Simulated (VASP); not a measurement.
# MgO (P6_3mc) in VASP: G0W0 quasiparticle levels with PBE

Aim: the G0W0 quasiparticle levels of MgO with PBE.

Everything below comes from runs of VASP 6.6.1. Logs are shortened: lines on timing, memory, paths and dates and some standing lists are left out, and cuts for length are marked.

### Step 1. The cell of the first run

The structure is hexagonal, space group P6_3mc (No. 186). The conventional cell has a = 3.288 Å, b = 3.288 Å, c = 5.034 Å, α = 90.00°, β = 90.00°, γ = 120.00°. Mg (site symmetry 3m) has 4 O at 1.97 to 1.99 Å within 2.6 Å. Within 2.6 Å of O (site symmetry 3m) lie 4 Mg at 1.97 to 1.99 Å.

### Step 2. G0W0 quasiparticle levels, PBE

Input file POSCAR:

```
MgO
1.0
    3.2882172536      0.0000000000      0.0000000000
   -1.6441086268      2.8476796748      0.0000000000
    0.0000000000      0.0000000000      5.0343661375
Mg O
2 2
Direct
    0.3333333333      0.6666666667     -0.0098385294
    0.6666666667      0.3333333333      0.4901614706
    0.3333333333      0.6666666667      0.3848385294
    0.6666666667      0.3333333333      0.8848385294
```

Input file INCAR.step1:

```
  ALGO = Normal
  EDIFF = 1E-8
  ENCUT = 500
  GGA = PE
  ISMEAR = 0
  LASPH = True
  LCHARG = False
  LREAL = False
  LWAVE = True
  NELM = 80
  PREC = Accurate
  SIGMA = 0.01
```

Input file INCAR.step2:

```
  ALGO = Exact
  EDIFF = 1E-8
  ENCUT = 500
  GGA = PE
  ISMEAR = 0
  ISTART = 1
  LASPH = True
  LCHARG = False
  LOPTICS = True
  LREAL = False
  LWAVE = True
  NBANDS = 70
  NELM = 1
  PREC = Accurate
  SIGMA = 0.01
```

Input file INCAR.step3:

```
  ALGO = EVGW0
  EDIFF = 1E-8
  ENCUT = 500
  ENCUTGW = 150.0
  GGA = PE
  ISMEAR = 0
  ISTART = 1
  LASPH = True
  LCHARG = False
  LREAL = False
  LWAVE = False
  NBANDS = 70
  NBANDSGW = 16
  NELMGW = 1
  NOMEGA = 96
  OMEGAMAX = 20
  PREC = Accurate
  PRECFOCK = Fast
  SIGMA = 0.01
```

Input file KPOINTS:

```
k-points
0
Gamma
  6 6 4
```

Potentials or basis: VASP PAW PBE potentials, release 64 (Mg_GW, O_GW).

The run is started by

```
$ cat potpaw_PBE.64/Mg_GW/POTCAR potpaw_PBE.64/O_GW/POTCAR > POTCAR
$ cp INCAR.step1 INCAR
$ mpirun -np 1 vasp_std > vasp.out
$ cp INCAR.step2 INCAR
$ mpirun -np 1 vasp_std > vasp.out
$ cp INCAR.step3 INCAR
$ mpirun -np 1 vasp_std > vasp.out
```

OUTCAR:

```text
EDIFF = 1E-8
   ENCUT = 500
   ENCUTGW = 150.0
   GGA = PE
   ISMEAR = 0
   ISTART = 1
   LASPH = True
   LREAL = False
   NELMGW = 1
   PREC = Accurate
   PRECFOCK = Fast

 ion  position               nearest neighbor table
   1  0.333  0.667  0.990-   4 1.97   4 1.97   4 1.97   3 1.99
   2  0.667  0.333  0.490-   3 1.97   3 1.97   3 1.97   4 1.99
   3  0.333  0.667  0.385-   2 1.97   2 1.97   2 1.97   1 1.99
   4  0.667  0.333  0.885-   1 1.97   1 1.97   1 1.97   2 1.99

  LATTYP: Found a hexagonal cell.
 ALAT       =     3.2882172536
 C/A-ratio  =     1.5310320910

  Lattice vectors:

 A1 = (   3.2882172536,   0.0000000000,   0.0000000000)
 A2 = (  -1.6441086268,   2.8476796748,   0.0000000000)
 A3 = (   0.0000000000,   0.0000000000,   5.0343661375)

Analysis of symmetry for initial positions (statically):
=====================================================================
 Subroutine PRICEL returns:
 Original cell was already a primitive cell.

 Routine SETGRP: Setting up the symmetry group for a
 hexagonal supercell.

 Subroutine GETGRP returns: Found 12 space group operations
 (whereof  6 operations were pure point group operations)
 out of a pool of 24 trial point group operations.

The static configuration has the point symmetry C_3v.
 The point group associated with its full space group is C_6v.

Analysis of symmetry for dynamics (positions and initial velocities):
=====================================================================
 Subroutine PRICEL returns:
 Original cell was already a primitive cell.

 Routine SETGRP: Setting up the symmetry group for a
 hexagonal supercell.

 Subroutine GETGRP returns: Found 12 space group operations
 (whereof  6 operations were pure point group operations)
 out of a pool of 24 trial point group operations.

The dynamic configuration has the point symmetry C_3v.
 The point group associated with its full space group is C_6v.

 Subroutine INISYM returns: Found 12 space group operations
 (whereof  6 operations are pure point group operations),
 and found     1 'primitive' translations

[... 56 lines left out ...]
  0.166667  0.000000  0.000000      6.000000
  0.333333  0.000000  0.000000      6.000000
  0.500000  0.000000  0.000000      3.000000
  0.166667  0.166667  0.000000      6.000000
  0.333333  0.166667  0.000000     12.000000
[... 13 lines left out ...]
  0.333333  0.166667  0.500000     12.000000
  0.333333  0.333333  0.500000      2.000000
   k-points           NKPTS =     21   k-points in BZ     NKDIM =    144   number of bands    NBANDS=     70
   number of dos      NEDOS =    301   number of ions     NIONS =      4
   total plane-waves  NPLWV =  23040
   dimension x,y,z NGX =    24 NGY =   24 NGZ =   40
   dimension x,y,z NGXF=    48 NGYF=   48 NGZF=   80
   ions per type =               2   2
   NGX,Y,Z   is equivalent  to a cutoff of  12.13, 12.13, 13.21 a.u.
   NGXF,Y,Z  is equivalent  to a cutoff of  24.27, 24.27, 26.42 a.u.
 SYSTEM =  unknown system
   PREC   = accura    normal or accurate (medium, high low for compatibility)
   ISTART =      1    job   : 0-new  1-cont  2-samecut
   ICHARG =      0    charge: 1-file 2-atom 10-const
   ISPIN  =      1    spin polarized calculation?
   LNONCOLLINEAR =      F non collinear calculations
   LSORBIT =      F    spin-orbit coupling
   LASPH  =      T    aspherical Exc in radial PAW
   ENCUT  =  500.0 eV  36.75 Ry    6.06 a.u.   6.00  6.00  9.18*2*pi/ulx,y,z
   NELM   =     60;   NELMIN=  2; NELMDL=  0     # of ELM steps
   EDIFF  = 0.1E-07   stopping-criterion for ELM
   LREAL  =      F    real-space projection
   EDIFFG = 0.1E-06   stopping-criterion for IOM
   NSW    =      0    number of steps for IOM
   IBRION =     -1    ionic relax: 0-MD 1-quasi-New 2-CG
   NFREE  =      0    steps in history (QN), initial steepest desc. (CG)
   ISIF   =      0    stress and relaxation
   ISYM   =      3    0-nonsym 1-usesym 2-fastsym
   POTIM  = 0.5000    time-step for ionic-motion
   TEBEG  =    0.0;   TEEND  =   0.0 temperature during run
   PSTRESS=    0.0 pullay stress
   NELECT =      16.0000    total number of electrons
   NUPDOWN=      -1.0000    fix difference up-down
   EMIN   =  10.00;   EMAX   =-10.00  energy-range for DOS
   EFERMI =   0.00;   METHOD = LEGACY
   ISMEAR =     0;   SIGMA  =   0.01  broadening in eV -4-tet -1-fermi 0-gaus
   EFERMI_NEDOS =   21; number of points for ismear=-14 and -15
   IALGO  =     38    algorithm
   IMIX   =      4    mixing-type and parameters
     AMIX     =   0.40;   BMIX     =  1.00
     AMIX_MAG =   1.60;   BMIX_MAG =  1.00
  volume/ion in A,a.u.               =      11.79        79.53
  Fermi-wavevector in a.u.,A,eV,Ry     =   1.141956  2.157984 17.742859  1.304063
  Thomas-Fermi vector in A             =   2.278655
   LORBIT       =      0    0 simple, 1 ext, 2 COOP (PROOUT), +10 PAW based schemes
   GGA     = PE    functional components
   LHFCALC =     T    Hartree Fock is set to
   PRECFOCK=fast      Normal, Fast or Accurate (Low or Medium for compatibility)
   ENCUT4O =  -1.0   cutoff for four orbital integrals eV
   NKREDX  =     1    reduce k-point grid by
   NKREDY  =     1    reduce k-point grid by
   NKREDZ  =     1    reduce k-point grid by
   AEXX    =    1.0000 exact exchange contribution
   HFSCREEN=    0.0000 screening length (either q_TF or 0.3 A-1)
   HFSCREENC=   0.0000 screening length for correlation (either q_TF or 0.3 A-1)
   ENCUTFOCK=  -1.0 apply spherical cutoff to Coloumb kernel
   IVDW    =     0    specifies the selected vdW correction
   LEPSILON=     F    determine dielectric tensor
   LRPA    =     F    only Hartree local field effects (RPA)
   LRPAFORCE           =     F    calculate RPA forces
   ENCUTGW             = 150.0    cutoff for response function in eV
   ENCUTGWSOFT         = 120.0    soft cutoff for Coulomb kernel in GW response function in eV
   ENCUTLF             =  -1.0    cutoff for local field effects
   NELMGW              =     1    number of iterations in solving QP/BSE equation
   NELMHF              =     1    number of iterations in the inner HF iteration
   NKREDLFX            =     1    NKREDLFY  =   1   NKREDLFZ  =   1
 non-spin polarized calculation
 Gauss-broadening in eV      SIGMA  =   0.01
  energy-cutoff  :      500.00
  volume of cell :       47.14
 maximum number of plane-waves:      1227
 NGX is ok and might be reduce to    24
  NGX = 14; NGY = 14; NGZ = 24
   NGX = 11   NGY = 11   NGZ = 19
 maximum number of plane-waves:       214
 NGX is ok and might be reduce to    14

 QP shifts <psi_nk| G(iteration)W_0 |psi_nk>: iteration 1
 for sc-GW calculations column KS-energies equals QP-energies in previous step
 and V_xc(KS)=  KS-energies - (<T + V_ion + V_H > + <T+V_H+V_ion>^1  + <V_x>^1)

 k-point   1 :       0.0000    0.0000    0.0000
  band No.  KS-energies  QP-energies   sigma(KS)   V_xc(KS)     V^pw_x(r,r')   Z            occupation Imag(sigma)

      1     -15.1263     -17.1594     -21.3606     -18.5648     -30.2474       0.7272       2.0000       1.1913
      2     -14.3397     -16.1980     -22.3228     -19.6047     -31.1583       0.6837       2.0000       1.0098
      3      -2.1567      -3.7091     -16.8130     -14.6880     -21.1042       0.7305       2.0000       0.1094
      4       0.4156      -0.7594     -20.1202     -18.5633     -24.4366       0.7547       2.0000       0.0709
      5       0.4156      -0.7594     -20.1202     -18.5633     -24.4366       0.7547       2.0000       0.0709
      6       0.7285      -0.3659     -20.3752     -18.9347     -24.6212       0.7597       2.0000       0.0670
[... 395 lines left out ...]
      2     -14.3000     -16.1625     -22.4020     -19.6803     -31.2312       0.6843       2.0000       0.9968
      3      -1.4661      -2.9152     -17.7608     -15.8005     -22.0578       0.7392       2.0000       0.0963
      4      -1.4661      -2.9152     -17.7608     -15.8005     -22.0578       0.7392       2.0000       0.0963
      5      -0.9719      -2.4339     -17.8967     -15.9432     -22.0561       0.7483       2.0000       0.0855
      6      -0.9719      -2.4339     -17.8967     -15.9432     -22.0561       0.7483       2.0000       0.0855
[... 8 lines left out ...]
     15      17.0425      18.1972      -6.6821      -8.1153      -2.5061       0.8057       0.0000      -0.2030
     16      17.0425      18.1972      -6.6821      -8.1153      -2.5061       0.8057       0.0000      -0.2030
```

OUTCAR.step1:

```text
EDIFF = 1E-8
   ENCUT = 500
   GGA = PE
   ISMEAR = 0
[... 541 lines left out ...]
     -0.00000      1.89845      4.98484        -0.000000     -0.000000     -0.012537
      1.64411      0.94923      2.46765         0.000000      0.000000     -0.012537
     -0.00000      1.89845      1.93742        -0.000000      0.000000      0.012537
      1.64411      0.94923      4.45460         0.000000      0.000000      0.012537
 -----------------------------------------------------------------------------------
    total drift:                               -0.000000     -0.000000      0.001532

  FREE ENERGIE OF THE ION-ELECTRON SYSTEM (eV)
  ---------------------------------------------------
  free  energy   TOTEN  =       -23.5676675030 eV

  energy  without entropy=      -23.5676675030  energy(sigma->0) =      -23.56766750
```

Run time: 6.2 min. Hardware: 1 thread of AMD EPYC 9R45 (Zen 5), shared host; peak memory 0.77 GiB.

What came out:

- Quasiparticle gap: 5.60 eV
- Least direct quasiparticle gap: 5.60 eV
- Band gap of the starting levels on the mesh: 3.54 eV
- Least direct gap of the starting levels on the mesh: 3.54 eV

Caveat: the k points lie up to 0.37 Å⁻¹ apart; bands, screening cutoff and mesh are small and nothing is extrapolated, so the quasiparticle values aren't converged; the structure was generated, so it needn't be the stable form of MgO.
